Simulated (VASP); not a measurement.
Input of a VASP 6.6.1 run:

File INCAR:

```
SYSTEM = HfS2
  PREC = Accurate
  ENCUT = 500
  EDIFF = 1E-8
  ISMEAR = -1
  SIGMA = 0.15
  LREAL = .False.
  LASPH = .True.
  NELM = 120
  ALGO = Normal
  ISIF = 2
  LWAVE = .False.
  LCHARG = .False.
  IBRION = 8
  NSW = 1
  GGA_COMPAT = .False.
```

Contents of KPOINTS:

```
regular mesh
0
Gamma
  18 18 8
  0 0 0
```

Contents of POSCAR:

```
HfS2
1.0
    3.0718225311      0.0000000000      0.0000000000
   -1.5359112656      2.6602763479      0.0000000000
    0.0000000000      0.0000000000      4.9866116262
Hf S
1 2
Direct
    0.0000000000      0.0000000000      0.0000000000
    0.6666666667      0.3333333333      0.6842090035
    0.3333333333      0.6666666667      0.3157909965
```

Potentials or basis: VASP PAW LDA potentials, release 64 (Hf_pv, S).

Run with:

```console
$ cat potpaw_LDA.64/Hf_pv/POTCAR potpaw_LDA.64/S/POTCAR > POTCAR
$ mpirun -np 1 vasp_std > vasp.out
```

Problem. Estimate the highest phonon frequency at Γ, LO-TO splitting left out.

Solution. 485 cm⁻¹.

Phonon frequencies in cm⁻¹ (negative: imaginary):
```
              q point                    frequencies
(0.000, 0.000, 0.000)  0 0 0 247 247 287 287 435 485
```

Caveat: the cell stands under pressure or tension, which shifts response properties.

The LDA phonon run behind this took 16 min (wall time) on one MPI rank of Intel Xeon Platinum 8488C (Sapphire Rapids). The host was shared with other jobs, which can slow a run.
